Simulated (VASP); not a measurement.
A run of VASP 6.6.1 is set up as follows.

Contents of POSCAR:

```
LaTi7O15
1.0
    4.6435389800      4.6435389800      0.0000000000
   -4.6435389800      4.6435389800      0.0000000000
    0.0000000000      0.0000000000      5.9273749100
Ti La O
7 1 15
Direct
    0.0921524300      0.4863550000      0.0154102500
    0.3364065100      0.1191407200     -0.0554826100
   -0.0341984500      0.0269104700      0.2320129700
    0.0277431200      0.4233279900      0.5110983500
    0.4914869100      0.0341636600      0.4892201900
   -0.0199519400     -0.0982908000      0.7234476200
    0.5532501800      0.4779370800      0.7032512900
    0.6409384200      0.6237919800      0.2102697600
    0.2199280300      0.4893781600      0.2960601800
    0.6901191600     -0.0197685500      0.2788748200
    0.0338858600      0.1612381100     -0.0252715500
   -0.0274470100      0.7705258700      0.0361711000
    0.4035263600      0.5146937300     -0.0288102000
    0.2892569000      0.0234397300      0.2536306500
    0.8816661700      0.3707688400      0.2408202500
    0.2335612200      0.3508980100      0.7171126600
    0.5807414200      0.1030158700      0.8105477200
   -0.0382155700      0.1313471800      0.5466992500
    0.5373028000      0.7268785100      0.5749645400
   -0.0345510600      0.7290483700      0.4960430000
    0.5426993100      0.3115508000      0.4529599100
    0.2597301600     -0.0760755000      0.7380201600
    0.8270682500      0.4818029700      0.7956093300
```

File INCAR.step1:

```
SYSTEM = LaTi7O15
PREC = Accurate ; ENCUT = 520
EDIFF = 1E-5 ; ISMEAR = -1
SIGMA = 0.01 ; LREAL = .False.
LASPH = .True. ; NELM = 200
ALGO = Normal ; ISIF = 2
LWAVE = .True. ; LCHARG = .False.
NBANDS = 110 ; GGA = PE
NELECT = 184.0 ; GGA_COMPAT = .False.
LMAXMIX = 6
```

The input INCAR.step2:

```
SYSTEM = LaTi7O15
PREC = Accurate ; ENCUT = 520
EDIFF = 1E-6 ; ISMEAR = -1
SIGMA = 0.01 ; LREAL = .False.
LASPH = .True. ; NELM = 200
ALGO = Normal ; ISIF = 2
LWAVE = .False. ; LCHARG = .False.
GGA = PE ; LHFCALC = .True.
AEXX = 0.25 ; PRECFOCK = Fast
NBANDS = 110 ; ISTART = 1
NELECT = 184.0 ; GGA_COMPAT = .False.
LMAXMIX = 6
```

File KPOINTS:

```
Automatic mesh
0
Gamma
  1 1 1
  0 0 0
```

Potentials or basis: VASP PAW PBE potentials, release 64 (Ti_sv, La, O).

The run is started by

```console
$ cat potpaw_PBE.64/Ti_sv/POTCAR potpaw_PBE.64/La/POTCAR potpaw_PBE.64/O/POTCAR > POTCAR
$ cp INCAR.step1 INCAR
$ mpirun -np 1 vasp_gam > vasp.out
$ cp INCAR.step2 INCAR
$ mpirun -np 1 vasp_gam > vasp.out
```

Q: What does it give for the largest force?

A: 0.530 eV/Å.

Forces in eV/Å, atoms in the order of the input:
```
Ti   0.143 -0.009  0.390
Ti   0.149 -0.172 -0.275
Ti  -0.215 -0.025  0.063
Ti   0.114  0.020 -0.202
Ti  -0.001  0.174 -0.063
Ti   0.134  0.222 -0.197
Ti  -0.178 -0.140 -0.184
La   0.007 -0.138  0.091
O   -0.235 -0.435 -0.191
O    0.080  0.043  0.114
O    0.329 -0.018  0.229
O   -0.071  0.140 -0.140
O    0.139 -0.006 -0.145
O   -0.065  0.124 -0.166
O    0.167  0.415  0.116
O   -0.202 -0.037  0.062
O   -0.366 -0.271 -0.027
O    0.209 -0.124 -0.190
O    0.232 -0.052  0.024
O   -0.087  0.177  0.303
O    0.039 -0.028  0.337
O   -0.332  0.101  0.155
O    0.011  0.040 -0.104
```

Caveat: the k points lie up to 1.06 Å⁻¹ apart, too coarse for converged energies, forces and pressures; the cell carries a net charge on a neutralising background, which shifts energy and pressure; the PAW data sets were made with another functional, which shifts forces and pressure a little.

The PBE0 single point behind this (23 atoms in its input) needed 5.6 min of wall time on one MPI rank of AMD EPYC (Zen 3). The host was shared with other jobs, which can slow a run.
